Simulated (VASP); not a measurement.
# TiO (P1) in VASP: notebook, part 2 of 2

VASP 6.6.1.

## (4) Single point, PBEsol

Contents of INCAR:

```
SYSTEM = TiO
  PREC = Accurate
  ENCUT = 520
  EDIFF = 1E-6
  ISMEAR = 0
  SIGMA = 0.1
  LREAL = .False.
  LASPH = .True.
  NELM = 100
  ALGO = Normal
  ISIF = 2
  LWAVE = .False.
  LCHARG = .False.
  GGA = PS
  NBANDS = 26
```

Contents of KPOINTS:

```
Automatic mesh
0
Gamma
  4 4 2
  0 0 0
```

Contents of POSCAR:

```
TiO
1.0
    2.8514707066     -0.0186689576      0.0252839089
   -1.4419031449      2.5007213170     -0.0140188111
    0.0493645122     -0.0031040501      5.6366670166
Ti O
2 2
Direct
    0.3630438548      0.6707408381      0.2568738809
    0.6864664936      0.3345497843      0.7217019283
    0.0198768609      0.0681682329     -0.0084931828
    0.0579966001      0.0243690062      0.4966656685
```

Potentials or basis: VASP PAW PBE potentials, release 64 (Ti_sv, O).

Command:

```
$ cat potpaw_PBE.64/Ti_sv/POTCAR potpaw_PBE.64/O/POTCAR > POTCAR
$ mpirun -np 1 vasp_std > vasp.out
```

OUTCAR:

```text
SYSTEM = TiO
   PREC = Accurate
   ENCUT = 520
   EDIFF = 1E-6
   ISMEAR = 0
   LREAL = .False.
   LASPH = .True.
   NELM = 100
   ISIF = 2
   GGA = PS

 ion  position               nearest neighbor table
   1  0.363  0.671  0.257-   4 2.11   4 2.11   3 2.12   4 2.20   3 2.20   3 2.39
   2  0.686  0.335  0.722-   4 2.01   4 2.10   4 2.14   3 2.15   3 2.23   3 2.38
   3  0.020  0.068  0.992-   1 2.12   2 2.15   1 2.20   2 2.23   2 2.38   1 2.39
   4  0.058  0.024  0.497-   2 2.01   2 2.10   1 2.11   1 2.11   2 2.14   1 2.20

  LATTYP: Found a triclinic cell.
[... 778 lines left out ...]
  --------------------------------------------------------------------------------------
  -------------------------------------------------------------------------------------
  Total       -1.0308320     -2.0096390     -3.8282622      0.3854603      0.2974677     -0.0723640
  in kB      -41.2494627    -80.4171091   -153.1905889     15.4244636     11.9033773     -2.8956947
  external PRESSURE =     -91.6190536 kB  Pullay stress =       0.0000000 kB

 VOLUME and BASIS-vectors are now :
 -----------------------------------------------------------------------------
  energy-cutoff  :      520.00
  volume of cell :       40.04
      direct lattice vectors                 reciprocal lattice vectors
     2.851470707 -0.018668958  0.025283909     0.352051468  0.202974422 -0.002971402
    -1.441903145  2.500721317 -0.014018811     0.002626263  0.401400023  0.000198046
     0.049364512 -0.003104050  5.636667017    -0.001572635  0.000087847  0.177423627

 POSITION                                       TOTAL-FORCE (eV/Angst)
 -----------------------------------------------------------------------------------
      0.08075      1.66976      1.44769         0.023663      0.401896     -1.870020
      1.51068      0.82156      4.08066         0.103997      0.510096      2.627795
      0.00733      0.16702      5.58834         0.456262     -0.583674     -0.108832
      0.15476      0.05832      2.80066        -0.583922     -0.328319     -0.648943
 -----------------------------------------------------------------------------------
    total drift:                               -0.000011      0.000419      0.000399

  FREE ENERGIE OF THE ION-ELECTRON SYSTEM (eV)
  ---------------------------------------------------
  free  energy   TOTEN  =       -36.8899780438 eV

  energy  without entropy=      -36.8831332138  energy(sigma->0) =      -36.88655563
```

stdout:

```text
POSCAR found type information on POSCAR TiO
 POSCAR found :  2 types and       4 ions
 scaLAPACK will be used
 -----------------------------------------------------------------------------
|                                                                             |
|                                                                             |
|     You enforced a specific xc type in the INCAR file but a different       |
|     I HOPE YOU KNOW WHAT YOU ARE DOING!                                     |
|                                                                             |
 -----------------------------------------------------------------------------

 LDA part: xc-table for (Slater+PW92), standard interpolation
 POSCAR, INCAR and KPOINTS ok, starting setup
 FFT: planning ... GRIDC
 FFT: planning ... GRID_SOFT
 FFT: planning ... GRID
 WAVECAR not read
 entering main loop
```

Run time: 27 s. Hardware: 1 thread of Intel Xeon 8259CL, shared host; peak memory 0.16 GiB.

What came out:

| Property | Result |
| --- | --- |
| Free energy | -36.8900 eV |
| Pressure | -9.2 GPa |
| Largest force | 2.679 eV/Å |
| Band gap on the k mesh | zero (bands 18 and 19 overlap by 0.05 eV) |

Forces in eV/Å, atoms in the order of the input:
```
Ti   0.024  0.402 -1.870
Ti   0.104  0.510  2.628
O    0.456 -0.584 -0.109
O   -0.584 -0.328 -0.649
```

Stress tensor (GPa, compression positive):
```
 -4.12   1.54  -0.29
  1.54  -8.04   1.19
 -0.29   1.19 -15.32
```

Caveat: the k points lie up to 0.63 Å⁻¹ apart; the PAW data sets were made with another functional, which shifts forces and pressure a little; semilocal functionals often make such compounds metallic where correlation or magnetic order opens a gap, which also shifts bond lengths.

## (5) Single point, PBEsol

Contents of INCAR:

```
SYSTEM = TiO
ALGO = Normal ; EDIFF = 1E-6
ENCUT = 520 ; GGA = PS
ISIF = 2 ; ISMEAR = 0
LASPH = .True. ; LCHARG = .False.
LREAL = .False. ; LWAVE = .False.
NBANDS = 26 ; NELM = 60
PREC = Accurate ; SIGMA = 0.1
```

Contents of KPOINTS:

```
k-points
0
Gamma
  6 6 2
  0 0 0
```

POSCAR is that of step 4.

Potentials or basis: VASP PAW PBE potentials, release 64 (Ti_sv, O).

Command:

```
$ cat potpaw_PBE.64/Ti_sv/POTCAR potpaw_PBE.64/O/POTCAR > POTCAR
$ mpirun -np 1 vasp_std > vasp.out
```

OUTCAR:

```text
SYSTEM = TiO
   EDIFF = 1E-6
   ENCUT = 520
   GGA = PS
   ISIF = 2
   ISMEAR = 0
   LASPH = .True.
   LREAL = .False.
   NELM = 60
   PREC = Accurate

 ion  position               nearest neighbor table
   1  0.363  0.671  0.257-   4 2.11   4 2.11   3 2.12   4 2.20   3 2.20   3 2.39
   2  0.686  0.335  0.722-   4 2.01   4 2.10   4 2.14   3 2.15   3 2.23   3 2.38
   3  0.020  0.068  0.992-   1 2.12   2 2.15   1 2.20   2 2.23   2 2.38   1 2.39
   4  0.058  0.024  0.497-   2 2.01   2 2.10   1 2.11   1 2.11   2 2.14   1 2.20

  LATTYP: Found a triclinic cell.
 ALAT       =     2.8516439113
 B/A-ratio  =     1.7457107203
 C/A-ratio  =     2.8243230662
 COS(alpha) =     0.0009793617
 COS(beta)  =     0.3583358527
 COS(gamma) =     0.8657753108

  Lattice vectors:

 A1 = (  -2.8514707066,   0.0186689576,  -0.0252839089)
 A2 = (  -4.2933738515,   2.5193902746,  -0.0393027200)
 A3 = (  -2.8684996356,  -4.9610006687,  -5.6591972122)

Analysis of symmetry for initial positions (statically):
=====================================================================
 Subroutine PRICEL returns:
 Original cell was already a primitive cell.

 Routine SETGRP: Setting up the symmetry group for a
 triclinic supercell.

 Subroutine GETGRP returns: Found  1 space group operations
 (whereof  1 operations were pure point group operations)
 out of a pool of  2 trial point group operations.

The static configuration has the point symmetry C_1 .

Analysis of symmetry for dynamics (positions and initial velocities):
=====================================================================
 Subroutine PRICEL returns:
 Original cell was already a primitive cell.

 Routine SETGRP: Setting up the symmetry group for a
 triclinic supercell.

 Subroutine GETGRP returns: Found  1 space group operations
 (whereof  1 operations were pure point group operations)
 out of a pool of  2 trial point group operations.

The dynamic configuration has the point symmetry C_1 .

 Subroutine INISYM returns: Found  1 space group operations
 (whereof  1 operations are pure point group operations),
 and found     1 'primitive' translations

----------------------------------------------------------------------------------------

                                     Primitive cell

  volume of cell :      40.0387

  direct lattice vectors                    reciprocal lattice vectors
     2.851470707 -0.018668958  0.025283909     0.352051468  0.202974422 -0.002971402
    -1.441903145  2.500721317 -0.014018811     0.002626263  0.401400023  0.000198046
     0.049364512 -0.003104050  5.636667017    -0.001572635  0.000087847  0.177423627

  length of vectors
     2.851643911  2.886674265  5.636884028     0.406383663  0.401408663  0.177430618

  position of ions in fractional coordinates (direct lattice)
     0.363043855  0.670740838  0.256873881
     0.686466494  0.334549784  0.721701928
     0.019876861  0.068168233  0.991506817
     0.057996600  0.024369006  0.496665669

  ion indices of the primitive-cell ions
   primitive index   ion index
                 1           1
                 2           2
                 3           3
                 4           4

[... 25 lines left out ...]

 Following reciprocal coordinates:
            Coordinates               Weight
  0.000000  0.000000  0.000000      1.000000
  0.166667 -0.000000 -0.000000      2.000000
  0.333333 -0.000000 -0.000000      2.000000
  0.500000 -0.000000 -0.000000      1.000000
  0.000000  0.166667 -0.000000      2.000000
  0.166667  0.166667  0.000000      2.000000
[... 16 lines left out ...]
  0.333333 -0.000000  0.500000      2.000000
  0.500000 -0.000000  0.500000      1.000000
 [... further k-points ...]
   k-points           NKPTS =     40   k-points in BZ     NKDIM =     40   number of bands    NBANDS=     26
   number of dos      NEDOS =    301   number of ions     NIONS =      4
   total plane-waves  NPLWV =  24192
   dimension x,y,z NGX =    24 NGY =   24 NGZ =   42
   dimension x,y,z NGXF=    48 NGYF=   48 NGZF=   84
   ions per type =               2   2
   NGX,Y,Z   is equivalent  to a cutoff of  13.99, 13.82, 12.39 a.u.
   NGXF,Y,Z  is equivalent  to a cutoff of  27.98, 27.64, 24.77 a.u.
 SYSTEM =  TiO
   PREC   = accura    normal or accurate (medium, high low for compatibility)
   ISTART =      0    job   : 0-new  1-cont  2-samecut
   ICHARG =      2    charge: 1-file 2-atom 10-const
   ISPIN  =      1    spin polarized calculation?
   LNONCOLLINEAR =      F non collinear calculations
   LSORBIT =      F    spin-orbit coupling
   LASPH  =      T    aspherical Exc in radial PAW
   ENCUT  =  520.0 eV  38.22 Ry    6.18 a.u.   5.30  5.37 10.48*2*pi/ulx,y,z
   NELM   =     60;   NELMIN=  2; NELMDL= -5     # of ELM steps
   EDIFF  = 0.1E-05   stopping-criterion for ELM
   LREAL  =      F    real-space projection
   EDIFFG = 0.1E-04   stopping-criterion for IOM
   NSW    =      0    number of steps for IOM
   IBRION =     -1    ionic relax: 0-MD 1-quasi-New 2-CG
   NFREE  =      0    steps in history (QN), initial steepest desc. (CG)
   ISIF   =      2    stress and relaxation
   ISYM   =      2    0-nonsym 1-usesym 2-fastsym
   POTIM  = 0.5000    time-step for ionic-motion
   TEBEG  =    0.0;   TEEND  =   0.0 temperature during run
   PSTRESS=    0.0 pullay stress
   NELECT =      36.0000    total number of electrons
   NUPDOWN=      -1.0000    fix difference up-down
   EMIN   =  10.00;   EMAX   =-10.00  energy-range for DOS
   EFERMI =   0.00;   METHOD = LEGACY
   ISMEAR =     0;   SIGMA  =   0.10  broadening in eV -4-tet -1-fermi 0-gaus
   EFERMI_NEDOS =   21; number of points for ismear=-14 and -15
   IALGO  =     38    algorithm
   IMIX   =      4    mixing-type and parameters
     AMIX     =   0.40;   BMIX     =  1.00
     AMIX_MAG =   1.60;   BMIX_MAG =  1.00
  volume/ion in A,a.u.               =      10.01        67.55
  Fermi-wavevector in a.u.,A,eV,Ry     =   1.580092  2.985940 33.969524  2.496690
  Thomas-Fermi vector in A             =   2.680372
   LORBIT       =      0    0 simple, 1 ext, 2 COOP (PROOUT), +10 PAW based schemes
   GGA     = PS    functional components
   LHFCALC =     F    Hartree Fock is set to
   AEXX    =    0.0000 exact exchange contribution
   IVDW    =     0    specifies the selected vdW correction
   LEPSILON=     F    determine dielectric tensor
   LRPA    =     F    only Hartree local field effects (RPA)
 non-spin polarized calculation
 Gauss-broadening in eV      SIGMA  =   0.10
  energy-cutoff  :      520.00
  volume of cell :       40.04
 maximum number of plane-waves:      1091
 NGX is ok and might be reduce to    24
   NGX = 11   NGY = 11   NGZ = 21

 number of electron      36.0000003 magnetization

 Free energy of the ion-electron system (eV)
  ---------------------------------------------------
  ext. energy  EPLUGINS =         0.00000000
  ---------------------------------------------------
  free energy    TOTEN  =       -36.94286469 eV

  energy without entropy =      -36.93910550  energy(sigma->0) =      -36.94098509

 E-fermi :  10.8922     XC(G=0): -12.8925

 val. band max:       10.8113964646   @ k =   0.3333   0.5000   0.0000
 cond. band min:      11.0531061525   @ k =   0.0000   0.0000   0.0000
 fundamental gap:      0.2417096879
 Fermi energy:        10.8922146415

 k-point     1 :       0.0000    0.0000    0.0000
  band No.  band energies     occupation
      1     -46.7669      2.00000
      2     -46.6996      2.00000
      3     -23.6080      2.00000
      4     -23.1222      2.00000
      5     -22.7637      2.00000
      6     -22.7295      2.00000
[... 685 lines left out ...]
     25      13.7591      0.00000
     26      13.9791      0.00000

 [... further k-points ...]

------------------------ aborting loop because EDIFF is reached ----------------------------------------

  FORCE on cell =-STRESS in cart. coord.  units (eV):
  Direction    XX          YY          ZZ          XY          YZ          ZX
  --------------------------------------------------------------------------------------
  -------------------------------------------------------------------------------------
  Total       -1.4773139     -2.2945580     -3.2722167      0.3806573      0.2992849     -0.0810228
  in kB      -59.1157474    -91.8183439   -130.9400368     15.2322698     11.9760931     -3.2421850
  external PRESSURE =     -93.9580427 kB  Pullay stress =       0.0000000 kB

 VOLUME and BASIS-vectors are now :
 -----------------------------------------------------------------------------
  energy-cutoff  :      520.00
  volume of cell :       40.04
      direct lattice vectors                 reciprocal lattice vectors
     2.851470707 -0.018668958  0.025283909     0.352051468  0.202974422 -0.002971402
    -1.441903145  2.500721317 -0.014018811     0.002626263  0.401400023  0.000198046
     0.049364512 -0.003104050  5.636667017    -0.001572635  0.000087847  0.177423627

 POSITION                                       TOTAL-FORCE (eV/Angst)
 -----------------------------------------------------------------------------------
      0.08075      1.66976      1.44769         0.049974      0.419123     -1.905226
      1.51068      0.82156      4.08066         0.146840      0.534529      2.705662
      0.00733      0.16702      5.58834         0.418913     -0.562348     -0.127559
      0.15476      0.05832      2.80066        -0.615727     -0.391304     -0.672877
 -----------------------------------------------------------------------------------
    total drift:                               -0.000044      0.000422      0.000289

  FREE ENERGIE OF THE ION-ELECTRON SYSTEM (eV)
  ---------------------------------------------------
  free  energy   TOTEN  =       -36.9428646915 eV

  energy  without entropy=      -36.9391054962  energy(sigma->0) =      -36.94098509
```

stdout:

```text
POSCAR found type information on POSCAR TiO
 POSCAR found :  2 types and       4 ions
 scaLAPACK will be used
 -----------------------------------------------------------------------------
|                                                                             |
|                                                                             |
|     You enforced a specific xc type in the INCAR file but a different       |
|     I HOPE YOU KNOW WHAT YOU ARE DOING!                                     |
|                                                                             |
 -----------------------------------------------------------------------------

 LDA part: xc-table for (Slater+PW92), standard interpolation
 POSCAR, INCAR and KPOINTS ok, starting setup
 FFT: planning ... GRIDC
 FFT: planning ... GRID_SOFT
 FFT: planning ... GRID
 WAVECAR not read
 entering main loop
```

It took 61 s on 1 thread of Intel Xeon 8259CL, shared host; peak memory 0.18 GiB.

Results:

```
Free energy            : -36.9429 eV
Pressure               : -9.4 GPa
Largest force          : 2.762 eV/Å
Band gap on the k mesh : zero (bands 18 and 19 overlap by 0.06 eV)
```

Forces in eV/Å, atoms in the order of the input:
```
Ti   0.050  0.419 -1.905
Ti   0.147  0.535  2.706
O    0.419 -0.562 -0.128
O   -0.616 -0.391 -0.673
```

Caveat: the k points lie up to 0.56 Å⁻¹ apart; the PAW data sets were made with another functional, which shifts forces and pressure a little; semilocal functionals often make such compounds metallic where correlation or magnetic order opens a gap, which also shifts bond lengths.

## (6) Single point, PBEsol

Contents of INCAR:

```
SYSTEM = TiO
PREC = Accurate
ENCUT = 520
EDIFF = 1E-6
ISMEAR = 0
SIGMA = 0.1
LREAL = .FALSE.
LASPH = .TRUE.
NELM = 80
ALGO = Normal
ISIF = 2
LWAVE = .FALSE.
LCHARG = .FALSE.
GGA = PS
NBANDS = 26
```

Contents of KPOINTS:

```
regular mesh
0
G
  6 6 4
  0 0 0
```

POSCAR is that of step 5.

Potentials or basis: VASP PAW PBE potentials, release 64 (Ti_sv, O).

Command:

```
$ cat potpaw_PBE.64/Ti_sv/POTCAR potpaw_PBE.64/O/POTCAR > POTCAR
$ mpirun -np 1 vasp_std > vasp.out
```

Wall time 2.1 min (1 thread of Intel Xeon 8259CL, shared host); peak memory 0.21 GiB.

Results (log left out):

```yaml
Free_energy: -36.9369 eV
Pressure: -9.4 GPa
Largest_force: 2.771 eV/Å
Band_gap_on_the_k_mesh: zero (bands 18 and 19 overlap by 0.07 eV)
```

Forces on the atoms (eV/Å):
```
Ti   0.046  0.395 -1.918
Ti   0.152  0.528  2.716
O    0.424 -0.563 -0.130
O   -0.622 -0.360 -0.668
```

Stress tensor (GPa, compression positive):
```
 -6.19   1.43  -0.31
  1.43  -8.78   1.23
 -0.31   1.23 -13.14
```

Levels at points of the mesh, in eV from the Fermi level:
```csv
k point,band 15,band 16,band 17,band 18,band 19,band 20,band 21,band 22
"(0.00, 0.00, 0.00)",-4.53,-4.47,-1.96,-0.43,-0.13,0.18,0.69,0.77
"(0.50, 0.00, 0.00)",-5.70,-5.09,-2.55,-0.08,0.54,1.41,1.91,2.29
"(0.00, 0.50, 0.00)",-5.68,-4.89,-2.73,-0.07,0.64,1.43,1.97,2.30
"(0.50, 0.50, 0.00)",-5.72,-5.00,-2.60,-0.06,0.60,1.46,1.97,2.25
"(0.00, 0.00, 0.50)",-4.58,-4.50,-0.96,-0.42,0.25,0.56,0.72,0.83
"(0.50, 0.00, 0.50)",-6.59,-5.13,-1.89,-0.78,1.42,1.83,1.95,2.04
"(0.00, 0.50, 0.50)",-6.59,-5.10,-1.85,-0.78,1.44,1.79,1.89,2.04
"(0.50, 0.50, 0.50)",-6.54,-5.15,-1.74,-0.92,1.45,1.78,1.92,2.17
```

Caveat: the k points lie up to 0.42 Å⁻¹ apart; the PAW data sets were made with another functional, which shifts forces and pressure a little; semilocal functionals often make such compounds metallic where correlation or magnetic order opens a gap, which also shifts bond lengths.

## (7) The runs side by side

```tsv
k mesh	gap on the mesh (eV)	pressure (GPa)	largest force (eV/Å)
1 × 1 × 1	-	42.4	3.10
4 × 4 × 1	none	-8.4	2.61
4 × 4 × 2	none	-9.2	2.68
6 × 6 × 2	none	-9.4	2.76
6 × 6 × 4	none	-9.4	2.77
```

Alike in all rows: task single point; level PBEsol; potentials or basis VASP PAW PBE potentials, release 64 (Ti_sv, O); no spin polarisation; cell as given; cutoff (eV) 520; smearing gaussian 0.1 eV.

Caveats: all runs use coarse meshes; the PAW data sets were made with another functional, which shifts forces and pressure a little; semilocal functionals often make such compounds metallic where correlation or magnetic order opens a gap, which also shifts bond lengths (at least some runs).

Total energies depend on the potentials used, so only differences within one code and one set of settings carry meaning.
